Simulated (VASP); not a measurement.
The system is P.

```
P
1.0
     1.64774   -5.46504    0.00000
     1.64774    5.46504    0.00000
     0.00000    0.00000    4.54364
P
4
Cartesian
  1.6477 1.0477 4.1401
  1.6477 -1.0477 0.4035
  1.6477 4.4173 1.8683
  1.6477 -4.4173 2.6754
```

| Property | Result |
| --- | --- |
| Program | VASP 6.6.1 |
| Task | relaxation of cell and atoms |
| Functional | PBE |
| Dispersion | D3(BJ) |
| Potentials or basis | VASP PAW PBE potentials, release 64 (P) |
| Cutoff | 600 eV |
| k mesh | 8 × 8 × 6 |
| Occupations | fermi-dirac, width 0.02 eV |
| Spin | no spin polarisation |

At the start: pressure -1.1 GPa; volume 20.46 Å³/atom.

**Question.** Where does the relaxation end?

**Answer.** Over 26 steps the energy falls by 29.7 meV/atom and the volume is 17.63 Å³/atom (-13.8 %); space group Cmce (No. 64, to 0.1 Å) before and after.

Step by step:
```
step  energy change (eV)  largest force (eV/Å)  pressure (GPa)  volume (Å³)
   1              0.0000                0.3008           -1.08        81.83
   2             -0.0220                0.2429           -0.50        80.21
   3             -0.0312                0.3465            0.26        78.31
   4             -0.0444                0.2705            0.14        77.65
   5             -0.0698                0.0667           -0.12        75.67
   6             -0.0680                0.3174           -0.44        71.77
   7             -0.0782                0.1030           -0.30        74.07
   8             -0.0988                0.0640           -0.32        73.00
   9             -0.1169                0.0454           -0.13        70.93
  10             -0.1172                0.0498           -0.09        70.64
  11             -0.1172                0.0509           -0.07        70.57
  12             -0.1176                0.0268           -0.02        70.42
  13             -0.1178                0.0259            0.07        70.21
  14             -0.1182                0.0099           -0.02        70.15
  15             -0.1183                0.0337           -0.08        70.09
  16             -0.1184                0.0218            0.13        69.95
  17             -0.1184                0.0225            0.11        69.97
  18             -0.1186                0.0106            0.09        70.04
  19             -0.1187                0.0214            0.06        70.15
  20             -0.1188                0.0119           -0.01        70.27
  21             -0.1188                0.0114           -0.04        70.32
  22             -0.1188                0.0041            0.02        70.35
  23             -0.1189                0.0028            0.07        70.38
  24             -0.1189                0.0094           -0.01        70.49
  25             -0.1189                0.0075            0.00        70.47
  26             -0.1189                0.0041           -0.01        70.51
```

Final structure:
```xyz
4
Lattice="1.6573 -5.0787 0.0000 1.6573 5.0787 0.0000 0.0000 0.0000 4.1886" Properties=species:S:1:pos:R:3 pbc="T T T"
P     1.6573    1.0799    3.8827
P     1.6573   -1.0799    0.3058
P     1.6573    3.9988    1.7884
P     1.6573   -3.9988    2.4001
```

Timing: the PBE+D3(BJ) cell relaxation behind this (4 atoms in its input) took 32 min on one MPI rank of Intel Xeon 8481C. Launch command: `mpirun -np 1 vasp_std > vasp.out`. The host was shared with other jobs.
